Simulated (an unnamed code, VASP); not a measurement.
## LiRu12: VASP beside the unnamed code

```
CELL_PARAMETERS angstrom
5.40000 0.00000 0.00000
-4.05000 7.01481 0.00000
0.00000 0.00000 4.27680
ATOMIC_POSITIONS crystal
Ru 0.98706 0.00883 0.00768
Ru 0.15371 0.23124 0.52773
Ru 0.99750 0.33123 0.03642
Ru 0.18127 0.57770 0.48455
Ru 0.00181 0.69575 0.03149
Ru 0.15417 0.89816 0.51908
Ru 0.48677 0.00842 0.00202
Ru 0.63920 0.21080 0.48969
Ru 0.45942 0.32867 0.03595
Ru 0.64323 0.57536 0.48371
Ru 0.48717 0.67523 0.99270
Ru 0.65372 0.89764 0.51320
Li 0.82033 0.45351 0.76022
```

Alike in both runs: functional PBE; k mesh 4 × 3 × 4; occupations gaussian, width 0.15 eV; no spin polarisation.

The unnamed code relaxed the structure, and its values are those at the end. VASP's run is a single point on that final structure, the one shown.

|  | VASP | unnamed code |
| --- | --- | --- |
| version | VASP 6.6.1 | unnamed code |
| potentials or method | VASP PAW PBE potentials, release 64 (Ru_pv, Li_sv) | scalar-relativistic, plane waves, PAW |
| plane-wave cutoff (eV) | 650 | 420 |
| valence electrons in the cell | 171 | 195 |

The unnamed code gave:

| Property | Result |
| --- | --- |
| rms of the force components (eV/Å) | 0.006 |

Q: Estimate VASP's values.

A: rms of the force components (eV/Å): 0.009.

VASP's potentials hold 171 valence electrons a cell and the unnamed code's 195, so a difference there can come from the potentials and not from the codes.

The k mesh is coarse, so the values compare programs but aren't converged.

How long it took:

|  | VASP | unnamed code |
| --- | --- | --- |
| wall time | not given | 102 s |
| run on | 1 core | 4 threads |
| processor | virtual AMD Turin | Intel Xeon Platinum 8488C (Sapphire Rapids) |
| launch command | `mpirun -np 1 vasp_std > vasp.out` | `dft run input.yaml --threads 4 --pin off --max-ram 10240MiB --backend cpu --events-out ev --progress --plain --runs-dir out` |

Each time is that of a single run on a shared host, so it is rough. The unnamed code's time covers its whole relaxation, of 13 steps. The unnamed code was a development build.
